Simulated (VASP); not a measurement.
Ti3C, 4 atoms in the cell. It takes space group P4/mmm (No. 123, tetragonal). The conventional cell has a = 3.778 Å, b = 3.778 Å, c = 3.578 Å, α = 90.00°, β = 90.00°, γ = 90.00°. Ti (site symmetry 4/mmm) has 8 Ti at 2.60 Å and 4 C at 2.67 Å within 3.4 Å. Within 3.4 Å of Ti (site symmetry mmm) lie 8 Ti at 2.60 to 2.67 Å and 4 C at 2.60 Å. C (site symmetry 4/mmm) has 12 Ti at 2.60 to 2.67 Å within 3.4 Å. The cell was generated, and may not be a known phase.

```yaml
Program: VASP 6.6.1
Task: single point
Functional: PBE
Potentials_or_basis: VASP PAW PBE potentials, release 64 (Ti_sv, C)
Cutoff: 600 eV
k_mesh: 5 × 5 × 5
Occupations: gaussian, width 0.2 eV
Spin: no spin polarisation
Dipole_correction: no
Further_INCAR_settings: ALGO = Normal; EDIFF = 1e-06; NBANDS = 28
```

Potentials or basis: VASP PAW PBE potentials, release 64 (Ti_sv, C).

Command:

```console
$ cat potpaw_PBE.64/Ti_sv/POTCAR potpaw_PBE.64/C/POTCAR > POTCAR
$ mpirun -np 1 vasp_std > vasp.out
```

Hardware: 1 thread of Intel Xeon 8481C, with other jobs on the host.

How long does it take, and how much memory?

Run time: 57 s on 1 thread of Intel Xeon 8481C (shared host), peak memory 0.18 GiB. Counts: scf iterations 15, k points 18.
